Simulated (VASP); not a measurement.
# AlSi16H7Cl3 in VASP: single point with LDA

Aim: the single point of AlSi16H7Cl3 with LDA.

Program: VASP 6.6.1. These are calculated values, not measurements. Logs are shortened: lines on timing, memory, paths and dates and some standing lists are left out, and cuts for length are marked.

### Step 1. The cell of the first run

The cell holds a slab with vacuum, 27 atoms: a = 7.679 Å, b = 7.679 Å, c = 17.869 Å, α = 90.00°, β = 90.00°, γ = 60.00°.

### Step 2. Single point, LDA, collinear spin

File INCAR:

```
PREC = Accurate
ENCUT = 400
EDIFF = 1E-6
ISMEAR = 0
SIGMA = 0.05
LREAL = False
LASPH = True
NELM = 200
ALGO = Normal
ISIF = 2
LWAVE = False
LCHARG = False
ISPIN = 2
MAGMOM = 0 0 0 0 0 0 0 0 0 0 0 0 0 0 0 0 0 0 0 0.22 0 0 0 0 0 0 0
LORBIT = 11
GGA = CA
NBANDS = 70
GGA_COMPAT = False
NELMDL = -8
```

File KPOINTS:

```
regular mesh
0
Gamma
  2 2 1
```

File POSCAR:

```
AlSi16H7Cl3
1.0
    7.6791800000      0.0000000000      0.0000000000
    3.8395900000      6.6503650000      0.0000000000
    0.0000000000      0.0000000000     17.8687650000
H Si Al Cl
7 16 1 3
Direct
    0.1666666792      0.1666666416      0.0559635767
    0.6666666792      0.1666666416      0.0559635767
    0.1666666416      0.6666667168      0.0559635767
    0.6666666416      0.6666667168      0.0559635767
    0.4965499434     -0.0148683568      0.4367581084
    0.0192473002      0.5007168779      0.4380926718
    0.4607777815      0.5477612131      0.4260345357
    0.1666666792      0.1666666416      0.1399089417
    0.6666666792      0.1666666416      0.1399089417
    0.1666666416      0.6666667168      0.1399089417
    0.6666666416      0.6666667168      0.1399089417
   -0.1684098474      0.3341884242      0.1819522502
    0.3343033990      0.3325612955      0.1794979116
   -0.1664354930      0.8337351409      0.1797563514
    0.3317508066      0.8342905991      0.1779693784
   -0.1723350651      0.3470740328      0.3139603660
    0.3308071657      0.3278543358      0.3093754941
   -0.1696529751      0.8286071516      0.3099120169
    0.3270165568      0.8475858092      0.3070755030
   -0.0080215112      0.0068683448      0.3377352604
    0.5004873033     -0.0021570245      0.3532006829
    0.0054530559      0.5011717402      0.3544772680
    0.4854094679      0.5124941263      0.3407085492
    0.6833053695      0.3354754213      0.4721791349
    0.9730921748      0.0256800943      0.4643379663
    0.7443314854      0.5334886130      0.5319174548
    0.4786849066      0.2709727962      0.5268897990
```

Potentials or basis: VASP PAW LDA potentials, release 64 (H, Si, Al, Cl).

The run is started by

```sh
> cat potpaw_LDA.64/H/POTCAR potpaw_LDA.64/Si/POTCAR potpaw_LDA.64/Al/POTCAR potpaw_LDA.64/Cl/POTCAR > POTCAR
> mpirun -np 1 vasp_std > vasp.out
```

OUTCAR:

```text
PREC = Accurate
   ENCUT = 400
   EDIFF = 1E-6
   ISMEAR = 0
   LREAL = False
   LASPH = True
   NELM = 200
   ISIF = 2
   ISPIN = 2
   LORBIT = 11
   GGA = CA
   NELMDL = -8

 ion  position               nearest neighbor table
   1  0.167  0.167  0.056-   8 1.50
   2  0.667  0.167  0.056-   9 1.50
   3  0.167  0.667  0.056-  10 1.50
   4  0.667  0.667  0.056-  11 1.50
   5  0.497  0.985  0.437-  21 1.50
   6  0.019  0.501  0.438-  22 1.50
   7  0.461  0.548  0.426-  23 1.54  24 1.86
   8  0.167  0.167  0.140-   1 1.50  15 2.31  13 2.33  12 2.35
   9  0.667  0.167  0.140-   2 1.50  13 2.32  14 2.33  12 2.34
  10  0.167  0.667  0.140-   3 1.50  15 2.31  14 2.33  13 2.33
  11  0.667  0.667  0.140-   4 1.50  15 2.33  14 2.33  12 2.34
  12  0.832  0.334  0.182-   9 2.34  11 2.34   8 2.35  16 2.36
  13  0.334  0.333  0.179-   9 2.32  17 2.32   8 2.33  10 2.33
  14  0.834  0.834  0.180-   9 2.33  18 2.33  10 2.33  11 2.33
  15  0.332  0.834  0.178-  19 2.31   8 2.31  10 2.31  11 2.33
  16  0.828  0.347  0.314-  20 2.30  22 2.32  23 2.33  12 2.36  24 3.05
  17  0.331  0.328  0.309-  22 2.31  13 2.32  23 2.33  21 2.33
  18  0.830  0.829  0.310-  20 2.32  22 2.32  21 2.33  14 2.33
  19  0.327  0.848  0.307-  20 2.30  21 2.31  15 2.31  23 2.31
  20  0.992  0.007  0.338-  25 2.27  19 2.30  16 2.30  18 2.32
  21  0.500  0.998  0.353-   5 1.50  19 2.31  18 2.33  17 2.33
  22  0.005  0.501  0.354-   6 1.50  17 2.31  18 2.32  16 2.32
  23  0.485  0.512  0.341-   7 1.54  19 2.31  16 2.33  17 2.33  24 2.76
  24  0.683  0.335  0.472-   7 1.86  26 2.09  27 2.11  25 2.31  23 2.76  16 3.05
  25  0.973  0.026  0.464-  20 2.27  24 2.31
  26  0.744  0.533  0.532-  24 2.09
  27  0.479  0.271  0.527-  24 2.11

  LATTYP: Found a hexagonal cell.
 ALAT       =     7.6791800344
 C/A-ratio  =     2.3269105451

  Lattice vectors:

 A1 = (  -3.8395900000,  -6.6503650000,   0.0000000000)
 A2 = (   7.6791800000,   0.0000000000,   0.0000000000)
 A3 = (   0.0000000000,   0.0000000000,  17.8687650000)

Analysis of symmetry for initial positions (statically):
=====================================================================
 Subroutine PRICEL returns:
 Original cell was already a primitive cell.

 Routine SETGRP: Setting up the symmetry group for a
 hexagonal supercell.

 Subroutine GETGRP returns: Found  1 space group operations
 (whereof  1 operations were pure point group operations)
 out of a pool of 24 trial point group operations.

The static configuration has the point symmetry C_1 .

Analysis of symmetry for dynamics (positions and initial velocities):
=====================================================================
 Subroutine PRICEL returns:
 Original cell was already a primitive cell.

 Routine SETGRP: Setting up the symmetry group for a
 hexagonal supercell.

 Subroutine GETGRP returns: Found  1 space group operations
 (whereof  1 operations were pure point group operations)
 out of a pool of 24 trial point group operations.

The dynamic configuration has the point symmetry C_1 .

Analysis of structural, dynamic, and magnetic symmetry:
=====================================================================
 Subroutine PRICEL returns:
 Original cell was already a primitive cell.

 Routine SETGRP: Setting up the symmetry group for a
 hexagonal supercell.

 Subroutine GETGRP returns: Found  1 space group operations
 (whereof  1 operations were pure point group operations)
 out of a pool of 24 trial point group operations.

The overall configuration has the point symmetry C_1 .

 Subroutine INISYM returns: Found  1 space group operations
 (whereof  1 operations are pure point group operations),
 and found     1 'primitive' translations

----------------------------------------------------------------------------------------

                                     Primitive cell

  volume of cell :     912.5462

  direct lattice vectors                    reciprocal lattice vectors
     7.679180000  0.000000000  0.000000000     0.130222237 -0.075183843  0.000000000
     3.839590000  6.650365000  0.000000000     0.000000000  0.150367687  0.000000000
     0.000000000  0.000000000 17.868765000     0.000000000  0.000000000  0.055963577

[... 98 lines left out ...]
   dimension x,y,z NGXF=   100 NGYF=  100 NGZF=  240
   ions per type =               7  16   1   3
   NGX,Y,Z   is equivalent  to a cutoff of  10.82, 10.82, 11.16 a.u.
   NGXF,Y,Z  is equivalent  to a cutoff of  21.65, 21.65, 22.33 a.u.
 SYSTEM =  unknown system
   PREC   = accura    normal or accurate (medium, high low for compatibility)
   ISTART =      0    job   : 0-new  1-cont  2-samecut
   ICHARG =      2    charge: 1-file 2-atom 10-const
   ISPIN  =      2    spin polarized calculation?
   LNONCOLLINEAR =      F non collinear calculations
   LSORBIT =      F    spin-orbit coupling
   LASPH  =      T    aspherical Exc in radial PAW
   ENCUT  =  400.0 eV  29.40 Ry    5.42 a.u.  12.52 12.52 29.14*2*pi/ulx,y,z
   NELM   =    200;   NELMIN=  2; NELMDL= -8     # of ELM steps
   EDIFF  = 0.1E-05   stopping-criterion for ELM
   LREAL  =      F    real-space projection
   EDIFFG = 0.1E-04   stopping-criterion for IOM
   NSW    =      0    number of steps for IOM
   IBRION =     -1    ionic relax: 0-MD 1-quasi-New 2-CG
   NFREE  =      0    steps in history (QN), initial steepest desc. (CG)
   ISIF   =      2    stress and relaxation
   ISYM   =      2    0-nonsym 1-usesym 2-fastsym
   POTIM  = 0.5000    time-step for ionic-motion
   TEBEG  =    0.0;   TEEND  =   0.0 temperature during run
   PSTRESS=    0.0 pullay stress
   NELECT =      95.0000    total number of electrons
   NUPDOWN=      -1.0000    fix difference up-down
   EMIN   =  10.00;   EMAX   =-10.00  energy-range for DOS
   EFERMI =   0.00;   METHOD = LEGACY
   ISMEAR =     0;   SIGMA  =   0.05  broadening in eV -4-tet -1-fermi 0-gaus
   EFERMI_NEDOS =   21; number of points for ismear=-14 and -15
   IALGO  =     38    algorithm
   IMIX   =      4    mixing-type and parameters
     AMIX     =   0.40;   BMIX     =  1.00
     AMIX_MAG =   1.60;   BMIX_MAG =  1.00
  volume/ion in A,a.u.               =      33.80       228.08
  Fermi-wavevector in a.u.,A,eV,Ry     =   0.770131  1.455336  8.069632  0.593101
  Thomas-Fermi vector in A             =   1.871268
   LORBIT       =     11    0 simple, 1 ext, 2 COOP (PROOUT), +10 PAW based schemes
   GGA     = CA    functional components
   LHFCALC =     F    Hartree Fock is set to
   AEXX    =    0.0000 exact exchange contribution
   IVDW    =     0    specifies the selected vdW correction
   LEPSILON=     F    determine dielectric tensor
   LRPA    =     F    only Hartree local field effects (RPA)
 spin polarized calculation
 Gauss-broadening in eV      SIGMA  =   0.05
  energy-cutoff  :      400.00
  volume of cell :      912.55
 maximum number of plane-waves:     16643
   NGX = 25   NGY = 25   NGZ = 59

 number of electron      94.9999993 magnetization       0.0000703

 number of electron      94.9999993 magnetization      -0.0000667

 Free energy of the ion-electron system (eV)
  ---------------------------------------------------
  ext. energy  EPLUGINS =         0.00000000
  ---------------------------------------------------
  free energy    TOTEN  =      -132.12862715 eV

  energy without entropy =     -132.12148749  energy(sigma->0) =     -132.12505732

 E-fermi :   0.3644     XC(G=0):  -5.3153

 val. band max:        0.3227594498   @ k =   0.0000   0.0000   0.0000
 cond. band min:       0.4064444221   @ k =   0.5000   0.5000   0.0000
 fundamental gap:      0.0836849722
 Fermi energy:         0.3643771078

 spin component 1

 k-point     1 :       0.0000    0.0000    0.0000
  band No.  band energies     occupation
      1     -17.3736      1.00000
      2     -15.8406      1.00000
      3     -15.5237      1.00000
      4     -12.1035      1.00000
      5     -10.9084      1.00000
      6     -10.0153      1.00000
[... 237 lines left out ...]
     58       2.9819      0.00000
     59       3.1410      0.00000
 Fermi energy:         0.3643771078

 spin component 2

 k-point     1 :       0.0000    0.0000    0.0000
  band No.  band energies     occupation
      1     -17.3736      1.00000
      2     -15.8406      1.00000
      3     -15.5237      1.00000
      4     -12.1035      1.00000
      5     -10.9084      1.00000
      6     -10.0153      1.00000
[... 237 lines left out ...]
     58       2.9819      0.00000
     59       3.1410      0.00000
 [bands above 59 left out]

------------------------ aborting loop because EDIFF is reached ----------------------------------------

  FORCE on cell =-STRESS in cart. coord.  units (eV):
  Direction    XX          YY          ZZ          XY          YZ          ZX
  --------------------------------------------------------------------------------------
  -------------------------------------------------------------------------------------
  Total        2.8753302      3.5610468     -0.4184839     -0.1331989     -0.8476645      0.8620146
  in kB        5.0482800      6.2522076     -0.7347414     -0.2338601     -1.4882630      1.5134579
  external PRESSURE =       3.5219154 kB  Pullay stress =       0.0000000 kB

 VOLUME and BASIS-vectors are now :
 -----------------------------------------------------------------------------
  energy-cutoff  :      400.00
  volume of cell :      912.55
      direct lattice vectors                 reciprocal lattice vectors
     7.679180000  0.000000000  0.000000000     0.130222237 -0.075183843  0.000000000
     3.839590000  6.650365000  0.000000000     0.000000000  0.150367687  0.000000000
     0.000000000  0.000000000 17.868765000     0.000000000  0.000000000  0.055963577

 POSITION                                       TOTAL-FORCE (eV/Angst)
 -----------------------------------------------------------------------------------
      1.91979      1.10839      1.00000        -0.084587      0.071024     -0.097094
      5.75938      1.10839      1.00000         0.064075      0.015970     -0.080311
      3.83959      4.43358      1.00000        -0.014168     -0.014706     -0.095678
      7.67918      4.43358      1.00000        -0.011728     -0.027625     -0.101966
      7.59560      6.55149      7.80433         0.020940      0.017854      0.028541
      2.07035      3.32995      7.82818        -0.017050      0.003111      0.016936
[... 19 lines left out ...]
      7.76423      3.54789      9.50471         0.009150     -0.075364     -0.076641
      4.71633      1.80207      9.41487         0.151273     -0.063332     -0.115401
 -----------------------------------------------------------------------------------
    total drift:                               -0.000333      0.000021     -0.000537

  FREE ENERGIE OF THE ION-ELECTRON SYSTEM (eV)
  ---------------------------------------------------
  free  energy   TOTEN  =      -132.1286271517 eV

  energy  without entropy=     -132.1214874876  energy(sigma->0) =     -132.12505732

 total charge

# of ion       s       p       d       tot
------------------------------------------
    1        0.541   0.014   0.000   0.554
    2        0.540   0.014   0.000   0.554
    3        0.541   0.014   0.000   0.555
    4        0.541   0.014   0.000   0.555
    5        0.535   0.015   0.000   0.549
    6        0.534   0.015   0.000   0.549
[... 19 lines left out ...]
   26        1.598   3.531   0.000   5.129
   27        1.598   3.530   0.000   5.127
--------------------------------------------------
tot         20.998  26.674   0.000  47.672

 magnetization (x)

# of ion       s       p       d       tot
------------------------------------------
    1        0.000  -0.000   0.000   0.000
    2        0.000  -0.000   0.000   0.000
    3        0.000   0.000   0.000   0.000
    4        0.000   0.000   0.000   0.000
    5        0.000   0.000   0.000   0.000
    6        0.000   0.000   0.000   0.000
[... 19 lines left out ...]
   26        0.000   0.000   0.000   0.000
   27       -0.000   0.000   0.000   0.000
--------------------------------------------------
tot         -0.000  -0.000   0.000  -0.000
```

Run time: 25 min. Hardware: 1 thread of Intel Xeon Platinum 8259CL at 2.50GHz (Skylake/Cascade Lake), shared host; peak memory 0.69 GiB.

Results:

```
Free energy                                           : -132.1286 eV
Largest force                                         : 0.201 eV/Å
Net moment                                            : 0.00 μB per cell
Valence electrons inside the program's atomic spheres : H 0.55, 0.56, 0.57 (each value once); Si 1.74, 1.71, 1.73, 1.75, 1.67 (each value once); Al 0.74; Cl 5.10, 5.13 (each value once)
```

Forces in eV/Å, atoms in the order of the input:
```
H   -0.085  0.071 -0.097
H    0.064  0.016 -0.080
H   -0.014 -0.015 -0.096
H   -0.012 -0.028 -0.102
H    0.021  0.018  0.029
H   -0.017  0.003  0.017
H    0.025 -0.050  0.110
Si  -0.063  0.063  0.143
Si   0.066  0.040  0.131
Si  -0.031 -0.023  0.033
Si  -0.031  0.008  0.088
Si  -0.007  0.021  0.023
Si  -0.007  0.007  0.005
Si  -0.002 -0.024  0.009
Si   0.000 -0.020  0.002
Si   0.057  0.030 -0.064
Si  -0.016 -0.022  0.013
Si  -0.031  0.009 -0.008
Si   0.040  0.057 -0.013
Si  -0.008 -0.012  0.081
Si  -0.031 -0.025  0.014
Si   0.002 -0.015  0.026
Si  -0.003 -0.061 -0.072
Al  -0.110  0.084  0.072
Cl   0.033  0.005 -0.070
Cl   0.009 -0.075 -0.077
Cl   0.151 -0.063 -0.115
```

Caveat: the k points lie up to 0.47 Å⁻¹ apart; there is no dipole correction, which matters where the two faces differ.
